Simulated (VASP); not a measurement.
# Mg3Sb2 (P-3m1) in VASP: single point with LDA

Aim: the single point of Mg3Sb2 with LDA.

All numbers are computed with VASP 6.6.1; they aren't measurements. Logs are shortened: lines on timing, memory, paths and dates and some standing lists are left out, and cuts for length are marked.

## (1) The cell of the first run

Symmetry: P-3m1, No. 164, trigonal system. Conventional cell: a = 4.582 Å, b = 4.582 Å, c = 7.244 Å, α = 90.00°, β = 90.00°, γ = 120.00°. Within 3.7 Å of Sb (site symmetry 3m) lie 7 Mg at 2.82 to 3.15 Å. Within 4.1 Å of Mg (site symmetry -3m) lie 6 Sb at 3.15 Å and 6 Mg at 3.77 Å. Mg (site symmetry 3m) has 4 Sb at 2.82 to 2.86 Å and 6 Mg at 3.25 to 3.77 Å within 3.8 Å.

## (2) Single point, LDA

Contents of INCAR:

```
SYSTEM = Mg3Sb2
PREC = Accurate ; ENCUT = 600
EDIFF = 1E-6 ; ISMEAR = -1
SIGMA = 0.05 ; LREAL = .FALSE.
LASPH = .TRUE. ; NELM = 120
ALGO = Normal ; ISIF = 2
LWAVE = .FALSE. ; LCHARG = .FALSE.
GGA = CA ; NBANDS = 16
GGA_COMPAT = .FALSE.
```

Contents of KPOINTS:

```
Automatic mesh
0
G
  7 7 4
  0 0 0
```

Contents of POSCAR:

```
Mg3Sb2
1.0
    4.5820000000      0.0000000000      0.0000000000
   -2.2910000000      3.9681284001      0.0000000000
    0.0000000000      0.0000000000      7.2440000000
Sb Mg
2 3
Direct
    0.6666666667      0.3333333333      0.7650000000
    0.3333333333      0.6666666667      0.2350000000
    0.0000000000      0.0000000000      0.0000000000
    0.6666666667      0.3333333333      0.3700000000
    0.3333333333      0.6666666667      0.6300000000
```

Potentials or basis: VASP PAW LDA potentials, release 64 (Sb, Mg).

Command:

```console
$ cat potpaw_LDA.64/Sb/POTCAR potpaw_LDA.64/Mg/POTCAR > POTCAR
$ mpirun -np 1 vasp_std > vasp.out
```

OUTCAR:

```text
SYSTEM = Mg3Sb2
   PREC = Accurate
   ENCUT = 600
   EDIFF = 1E-6
   ISMEAR = -1
   LREAL = .FALSE.
   LASPH = .TRUE.
   NELM = 120
   ISIF = 2
   GGA = CA

 ion  position               nearest neighbor table
   1  0.667  0.333  0.765-   5 2.82   5 2.82   5 2.82   4 2.86   3 3.15   3 3.15   3 3.15
   2  0.333  0.667  0.235-   4 2.82   4 2.82   4 2.82   5 2.86   3 3.15   3 3.15   3 3.15
   3  0.000  0.000  0.000-   1 3.15   2 3.15   2 3.15   1 3.15   1 3.15   2 3.15
   4  0.667  0.333  0.370-   2 2.82   2 2.82   2 2.82   1 2.86   5 3.25   5 3.25   5 3.25
   5  0.333  0.667  0.630-   1 2.82   1 2.82   1 2.82   2 2.86   4 3.25   4 3.25   4 3.25

  LATTYP: Found a hexagonal cell.
 ALAT       =     4.5820000000
 C/A-ratio  =     1.5809690092

  Lattice vectors:

 A1 = (   4.5820000000,   0.0000000000,   0.0000000000)
 A2 = (  -2.2910000000,   3.9681284001,   0.0000000000)
 A3 = (   0.0000000000,   0.0000000000,   7.2440000000)

Analysis of symmetry for initial positions (statically):
=====================================================================
 Subroutine PRICEL returns:
 Original cell was already a primitive cell.

 Routine SETGRP: Setting up the symmetry group for a
 hexagonal supercell.

 Subroutine GETGRP returns: Found 12 space group operations
 (whereof 12 operations were pure point group operations)
 out of a pool of 24 trial point group operations.

The static configuration has the point symmetry D_3d.

Analysis of symmetry for dynamics (positions and initial velocities):
=====================================================================
 Subroutine PRICEL returns:
 Original cell was already a primitive cell.

 Routine SETGRP: Setting up the symmetry group for a
 hexagonal supercell.

 Subroutine GETGRP returns: Found 12 space group operations
 (whereof 12 operations were pure point group operations)
 out of a pool of 24 trial point group operations.

The dynamic configuration has the point symmetry D_3d.

 Subroutine INISYM returns: Found 12 space group operations
 (whereof 12 operations are pure point group operations),
 and found     1 'primitive' translations

----------------------------------------------------------------------------------------

                                     Primitive cell

  volume of cell :     131.7101

  direct lattice vectors                    reciprocal lattice vectors
     4.582000000  0.000000000  0.000000000     0.218245308  0.126003987  0.000000000
    -2.291000000  3.968128400  0.000000000     0.000000000  0.252007974  0.000000000
     0.000000000  0.000000000  7.244000000     0.000000000  0.000000000  0.138045279

  length of vectors
     4.582000000  4.582000000  7.244000000     0.252007974  0.252007974  0.138045279

  position of ions in fractional coordinates (direct lattice)
     0.666666667  0.333333333  0.765000000
     0.333333333  0.666666667  0.235000000
     0.000000000  0.000000000  0.000000000
     0.666666667  0.333333333  0.370000000
     0.333333333  0.666666667  0.630000000

  ion indices of the primitive-cell ions
   primitive index   ion index
                 1           1
                 2           2
                 3           3
                 4           4
                 5           5

----------------------------------------------------------------------------------------

 KPOINTS: Automatic mesh

Automatic generation of k-mesh.
 Grid dimensions read from file:
 generate k-points for:    7    7    4

 Generating k-lattice:

  Cartesian coordinates                     Fractional coordinates (reciprocal lattice)
     0.031177901  0.018000570  0.000000000     0.142857143  0.000000000  0.000000000
     0.000000000  0.036001139  0.000000000     0.000000000  0.142857143  0.000000000
     0.000000000  0.000000000  0.034511320     0.000000000  0.000000000  0.250000000

  Length of vectors
     0.036001139  0.036001139  0.034511320

  Shift w.r.t. Gamma in fractional coordinates (k-lattice)
     0.000000000  0.000000000  0.000000000

 Subroutine IBZKPT returns following result:
 ===========================================

 Found     28 irreducible k-points:

 Following reciprocal coordinates:
            Coordinates               Weight
  0.000000  0.000000  0.000000      1.000000
  0.142857 -0.000000  0.000000      6.000000
  0.285714 -0.000000  0.000000      6.000000
  0.428571 -0.000000  0.000000      6.000000
  0.142857  0.142857  0.000000      6.000000
  0.285714  0.142857  0.000000     12.000000
[... 16 lines left out ...]
  0.285714 -0.000000  0.500000      6.000000
  0.428571 -0.000000  0.500000      6.000000
 [... further k-points ...]
   k-points           NKPTS =     28   k-points in BZ     NKDIM =     28   number of bands    NBANDS=     16
   number of dos      NEDOS =    301   number of ions     NIONS =      5
   total plane-waves  NPLWV =  96000
   dimension x,y,z NGX =    40 NGY =   40 NGZ =   60
   dimension x,y,z NGXF=    80 NGYF=   80 NGZF=  120
   ions per type =               2   3
   NGX,Y,Z   is equivalent  to a cutoff of  14.51, 14.51, 13.77 a.u.
   NGXF,Y,Z  is equivalent  to a cutoff of  29.03, 29.03, 27.54 a.u.
 SYSTEM =  Mg3Sb2
   PREC   = accura    normal or accurate (medium, high low for compatibility)
   ISTART =      0    job   : 0-new  1-cont  2-samecut
   ICHARG =      2    charge: 1-file 2-atom 10-const
   ISPIN  =      1    spin polarized calculation?
   LNONCOLLINEAR =      F non collinear calculations
   LSORBIT =      F    spin-orbit coupling
   LASPH  =      T    aspherical Exc in radial PAW
   ENCUT  =  600.0 eV  44.10 Ry    6.64 a.u.   9.15  9.15 14.47*2*pi/ulx,y,z
   NELM   =    120;   NELMIN=  2; NELMDL= -5     # of ELM steps
   EDIFF  = 0.1E-05   stopping-criterion for ELM
   LREAL  =      F    real-space projection
   EDIFFG = 0.1E-04   stopping-criterion for IOM
   NSW    =      0    number of steps for IOM
   IBRION =     -1    ionic relax: 0-MD 1-quasi-New 2-CG
   NFREE  =      0    steps in history (QN), initial steepest desc. (CG)
   ISIF   =      2    stress and relaxation
   ISYM   =      2    0-nonsym 1-usesym 2-fastsym
   POTIM  = 0.5000    time-step for ionic-motion
   TEBEG  =    0.0;   TEEND  =   0.0 temperature during run
   PSTRESS=    0.0 pullay stress
   NELECT =      16.0000    total number of electrons
   NUPDOWN=      -1.0000    fix difference up-down
   EMIN   =  10.00;   EMAX   =-10.00  energy-range for DOS
   EFERMI =   0.00;   METHOD = LEGACY
   ISMEAR =    -1;   SIGMA  =   0.05  broadening in eV -4-tet -1-fermi 0-gaus
   EFERMI_NEDOS =   21; number of points for ismear=-14 and -15
   IALGO  =     38    algorithm
   IMIX   =      4    mixing-type and parameters
     AMIX     =   0.40;   BMIX     =  1.00
     AMIX_MAG =   1.60;   BMIX_MAG =  1.00
  volume/ion in A,a.u.               =      26.34       177.76
  Fermi-wavevector in a.u.,A,eV,Ry     =   0.810790  1.532171  8.944205  0.657381
  Thomas-Fermi vector in A             =   1.920030
   LORBIT       =      0    0 simple, 1 ext, 2 COOP (PROOUT), +10 PAW based schemes
   GGA     = CA    functional components
   LHFCALC =     F    Hartree Fock is set to
   AEXX    =    0.0000 exact exchange contribution
   IVDW    =     0    specifies the selected vdW correction
   LEPSILON=     F    determine dielectric tensor
   LRPA    =     F    only Hartree local field effects (RPA)
 non-spin polarized calculation
  energy-cutoff  :      600.00
  volume of cell :      131.71
 maximum number of plane-waves:      4408
 NGX is ok and might be reduce to    40
   NGX = 19   NGY = 19   NGZ = 29

 number of electron      16.0000000 magnetization

 Free energy of the ion-electron system (eV)
  ---------------------------------------------------
  ext. energy  EPLUGINS =         0.00000000
  ---------------------------------------------------
  free energy    TOTEN  =       -17.01180083 eV

  energy without entropy =      -17.01110912  energy(sigma->0) =      -17.01145498

 E-fermi :   4.2795     XC(G=0):  -8.9614

 val. band max:        4.1797877689   @ k =   0.0000   0.0000   0.0000
 cond. band min:       4.4703791062   @ k =   0.0000   0.4286   0.2500
 fundamental gap:      0.2905913374
 Fermi energy:         4.2795340846

 k-point     1 :       0.0000    0.0000    0.0000
  band No.  band energies     occupation
      1      -6.0483      2.00000
      2      -4.8499      2.00000
      3      -0.6440      2.00000
      4       3.1591      2.00000
      5       3.1591      2.00000
      6       3.8696      1.99945
[... 8 lines left out ...]
     15       8.3375      0.00000
     16       9.1602      0.00000

 k-point     2 :       0.1429   -0.0000    0.0000
  band No.  band energies     occupation
      1      -5.9121      2.00000
      2      -4.7719      2.00000
      3      -0.4692      2.00000
      4       2.0434      2.00000
      5       2.7828      2.00000
      6       2.8167      2.00000
[... 8 lines left out ...]
     15       8.3309      0.00000
     16       8.7382      0.00000

 k-point     3 :       0.2857   -0.0000    0.0000
  band No.  band energies     occupation
      1      -5.5395      2.00000
      2      -4.6072      2.00000
      3       0.0228      2.00000
      4       0.6232      2.00000
      5       1.4749      2.00000
      6       2.3195      2.00000
[... 8 lines left out ...]
     15       9.1422      0.00000
     16       9.2523      0.00000

 k-point     4 :       0.4286   -0.0000    0.0000
  band No.  band energies     occupation
      1      -5.0896      2.00000
      2      -4.5564      2.00000
      3      -0.2662      2.00000
      4       0.6072      2.00000
      5       0.8380      2.00000
      6       2.0271      2.00000
[... 8 lines left out ...]
     15      10.2109      0.00000
     16      10.6537      0.00000

 k-point     5 :       0.1429    0.1429    0.0000
  band No.  band energies     occupation
      1      -5.6564      2.00000
      2      -4.6486      2.00000
      3      -0.1296      2.00000
      4       1.2240      2.00000
      5       1.4342      2.00000
      6       2.5668      2.00000
[... 8 lines left out ...]
     15       8.9447      0.00000
     16       9.4826      0.00000

 k-point     6 :       0.2857    0.1429    0.0000
  band No.  band energies     occupation
      1      -5.2277      2.00000
      2      -4.5374      2.00000
      3       0.1441      2.00000
      4       0.5621      2.00000
      5       0.7836      2.00000
      6       1.7334      2.00000
[... 8 lines left out ...]
     15       9.6526      0.00000
     16      10.1778      0.00000
[... 267 lines left out ...]
 k-point    21 :       0.0000    0.0000    0.5000
  band No.  band energies     occupation
      1      -5.5650      2.00000
      2      -5.5533      2.00000
      3       1.1634      2.00000
      4       1.2273      2.00000
      5       3.4166      2.00000
      6       3.4166      2.00000
[... 8 lines left out ...]
     15       7.8910      0.00000
     16       8.8118      0.00000

 k-point    22 :       0.1429   -0.0000    0.5000
  band No.  band energies     occupation
      1      -5.4440      2.00000
      2      -5.4368      2.00000
      3       1.0772      2.00000
      4       1.1332      2.00000
      5       2.7319      2.00000
      6       2.7911      2.00000
[... 8 lines left out ...]
     15       8.7757      0.00000
     16       9.0652      0.00000

 k-point    23 :       0.2857   -0.0000    0.5000
  band No.  band energies     occupation
      1      -5.1387      2.00000
      2      -5.1276      2.00000
      3       0.3047      2.00000
      4       0.5507      2.00000
      5       2.2290      2.00000
      6       2.5614      2.00000
[... 8 lines left out ...]
     15       9.5015      0.00000
     16       9.5331      0.00000

 k-point    24 :       0.4286   -0.0000    0.5000
  band No.  band energies     occupation
      1      -4.8415      2.00000
      2      -4.8092      2.00000
      3      -0.4757      2.00000
      4      -0.2093      2.00000
      5       2.4836      2.00000
      6       2.5497      2.00000
[... 8 lines left out ...]
     15       9.9732      0.00000
     16      10.1248      0.00000

 [... further k-points ...]
[... 5 lines left out ...]
  --------------------------------------------------------------------------------------
  -------------------------------------------------------------------------------------
  Total       -1.8513942     -1.8513942     -1.1929498      0.0000000      0.0000000      0.0000000
  in kB      -22.5211330    -22.5211330    -14.5115406      0.0000000      0.0000000      0.0000000
  external PRESSURE =     -19.8512689 kB  Pullay stress =       0.0000000 kB

 VOLUME and BASIS-vectors are now :
 -----------------------------------------------------------------------------
  energy-cutoff  :      600.00
  volume of cell :      131.71
      direct lattice vectors                 reciprocal lattice vectors
     4.582000000  0.000000000  0.000000000     0.218245308  0.126003987  0.000000000
    -2.291000000  3.968128400  0.000000000     0.000000000  0.252007974  0.000000000
     0.000000000  0.000000000  7.244000000     0.000000000  0.000000000  0.138045279

 POSITION                                       TOTAL-FORCE (eV/Angst)
 -----------------------------------------------------------------------------------
      2.29100      1.32271      5.54166         0.000000     -0.000000      0.372518
     -0.00000      2.64542      1.70234        -0.000000      0.000000     -0.372518
      0.00000      0.00000      0.00000        -0.000000      0.000000     -0.000000
      2.29100      1.32271      2.68028         0.000000      0.000000     -0.151477
     -0.00000      2.64542      4.56372        -0.000000      0.000000      0.151477
 -----------------------------------------------------------------------------------
    total drift:                                0.000000     -0.000000     -0.000000

  FREE ENERGIE OF THE ION-ELECTRON SYSTEM (eV)
  ---------------------------------------------------
  free  energy   TOTEN  =       -17.0118008341 eV

  energy  without entropy=      -17.0111091249  energy(sigma->0) =      -17.01145498
```

Run time: 51 s. Hardware: 1 thread of Intel Xeon Platinum 8259CL at 2.50GHz (Skylake/Cascade Lake), shared host; peak memory 0.27 GiB.

What came out:

| Quantity | Value |
| --- | --- |
| Free energy | -17.0118 eV |
| Pressure | -2.0 GPa |
| Largest force | 0.373 eV/Å |
| Band gap on the k mesh | 0.29 eV (least direct gap 1.05 eV) |

Forces on the atoms (eV/Å):
```
Sb   0.000  0.000  0.373
Sb   0.000  0.000 -0.373
Mg   0.000  0.000  0.000
Mg   0.000  0.000 -0.151
Mg   0.000  0.000  0.151
```

Stress tensor (GPa, compression positive):
```
-2.25  0.00  0.00
 0.00 -2.25  0.00
 0.00  0.00 -1.45
```

Levels at points of the mesh, in eV from the valence-band top:
```csv
k point,band 4,band 5,band 6,band 7,band 8,band 9,band 10,band 11,band 12,band 13
"(0.00, 0.00, 0.00)",-1.02,-1.02,-0.31,-0.31,0.00,1.05,1.28,3.14,3.14,4.08
"(0.00, 0.00, 0.50)",-2.95,-0.76,-0.76,-0.59,-0.59,1.83,1.87,2.83,2.83,3.60
```

Caveat: semilocal functionals underestimate gaps, and a narrow one can read as zero; spin-orbit coupling is left out, which moves the levels of the heavy elements.
